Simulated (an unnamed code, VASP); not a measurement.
**Two plane-wave programs on Cu**

The input INCAR:

```
SYSTEM = Cu
ALGO = Fast
EDIFF = 1E-7
ENCUT = 520
GGA = PS
ISIF = 2
ISMEAR = 0
LASPH = .TRUE.
LCHARG = .FALSE.
LREAL = .FALSE.
LWAVE = .FALSE.
NBANDS = 18
NELM = 100
PREC = Accurate
SIGMA = 0.15
```

KPOINTS

```
k-points
0
G
  24 24 12
  0 0 0
```

POSCAR

```
Cu
1.0
    2.4860624255      0.0000000000      0.0000000000
   -1.2430312128      2.1529932159      0.0000000000
    0.0000000000      0.0000000000      4.3998332807
Cu
2
Direct
    0.3333333333      0.6666666667      0.2500000000
    0.6666666667      0.3333333333      0.7500000000
```

Input for the unnamed code:

```yaml
crystal:
  lattice:
    - [2.4860624255, 0.0, 0.0]
    - [-1.2430312128, 2.1529932159, 0.0]
    - [0.0, 0.0, 4.3998332807]
  atoms:
    - { symbol: Cu, position: [0.3333333333, 0.6666666667, 0.25] }
    - { symbol: Cu, position: [0.6666666667, 0.3333333333, 0.75] }
basis:
  ecutwfc: 520.0
kpoints:
  mp_grid: { grid: [24, 24, 12] }
hamiltonian:
  xc: pbesol
  pseudopotentials: { kind: paw }
scf:
  occupations: { method: gaussian, width: 0.15 }
output:
  forces: true
  stress: true
  eigenvalues: true
```

Alike in both runs: task single point; functional PBEsol; k mesh 24 × 24 × 12; occupations gaussian, width 0.15 eV; no spin polarisation.

|  | VASP | unnamed code |
| --- | --- | --- |
| version | VASP 6.6.1 | unnamed code |
| potentials or method | VASP PAW PBE potentials, release 64 (Cu) | scalar-relativistic, plane waves, PAW |
| plane-wave cutoff (eV) | 520 | 520 |
| valence electrons in the cell | 22 | 38 |

```tsv
	VASP	unnamed code	unnamed code less VASP
gap on the k mesh at the Fermi level (eV)	none	none	-
pressure (GPa)	-4.0	-4.8	-0.82
traceless stress, the component that is largest in VASP (GPa)	-8.74	-8.69	+0.055
```

VASP's potentials were made for PBE, not for PBEsol. A gap of «none» marks a metal or a gap that the smearing closes. The functional is the same, so the differences come from potentials, cutoffs and numerics. VASP's potentials hold 22 valence electrons a cell and the unnamed code's 38, so a difference there can come from the potentials and not from the codes.

Run times:

- unnamed code: 25 s of wall time on 1 thread of an Arm Neoverse N1, started by `dft run input.yaml --threads 1 --pin off --max-ram 2048MiB --backend cpu --events-out ev --progress --plain --runs-dir out`.

Each run was timed once on a host shared with other jobs, which can slow it. A time includes anything else that the run computed. The unnamed code was a development build.
